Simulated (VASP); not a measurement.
Dy2H: single point with PBE

Dy2H:

```
Dy H
1.0
     3.37350   -3.42155    0.00000
     3.37350    3.42155    0.00000
     0.00000    0.00000    5.83824
Dy H
4 2
Direct
  0.85079 0.63333 0.25000
  0.14921 0.36667 0.75000
  0.36667 0.14921 0.25000
  0.63333 0.85079 0.75000
  0.50000 0.50000 0.00000
  0.50000 0.50000 0.50000
```

The cell was generated, and may not be a known phase.

```json
{"Program": "VASP 6.6.1", "Task": "single point", "Functional": "PBE", "Potentials or basis": "VASP PAW PBE potentials, release 64 (Dy_3, H), 4f in core", "Cutoff": "500 eV", "k mesh": "4 × 4 × 2", "Occupations": "gaussian, width 0.2 eV", "Spin": "no spin polarisation", "Dipole correction": "no", "Further INCAR settings": "ALGO = Normal; EDIFF = 1e-06; NBANDS = 28"}
```

The pressure is 0.3 GPa. The largest force is 0.006 eV/Å and the band gap on the k mesh is zero (bands 19 and 20 overlap by 0.68 eV).

Forces in eV/Å, atoms in the order of the input:
```
Dy   0.002  0.005  0.000
Dy  -0.002 -0.005  0.000
Dy  -0.002  0.005  0.000
Dy   0.002 -0.005  0.000
H    0.000  0.000  0.000
H    0.000  0.000  0.000
```

Stress tensor (GPa, compression positive):
```
0.17 0.00 0.00
0.00 0.40 0.00
0.00 0.00 0.27
```

Levels at points of the mesh, in eV from the Fermi level:
```csv
k point,band 16,band 17,band 18,band 19,band 20,band 21,band 22,band 23
"(0.00, 0.00, 0.00)",-2.10,-1.34,-0.65,-0.04,0.72,0.86,0.96,1.09
"(0.50, 0.00, 0.00)",-0.58,-0.41,-0.31,0.22,0.43,0.82,1.13,1.53
"(0.50, 0.50, 0.00)",-1.30,-0.68,-0.56,-0.52,-0.34,0.53,0.56,2.20
"(0.00, 0.00, 0.50)",-2.33,-0.73,-0.73,-0.46,-0.46,0.32,0.32,1.58
"(0.50, 0.00, 0.50)",-1.77,-0.33,-0.33,0.10,0.10,1.11,1.11,1.51
"(0.50, 0.50, 0.50)",-1.72,-0.76,-0.76,-0.23,-0.23,0.68,0.68,1.58
```

Run time: 26 s on 1 thread of Intel Xeon 8481C, with other jobs on the host, peak memory 0.25 GiB.

Caveat: the k points lie up to 0.54 Å⁻¹ apart, too coarse for converged energies and pressures of a metal; spin-orbit coupling is left out, which moves the levels of the heavy elements; the 4f electrons are frozen in the core, so they carry no moment and show no levels. Spin polarisation is off, so any magnetic state and its effect on volume and gap are missing.
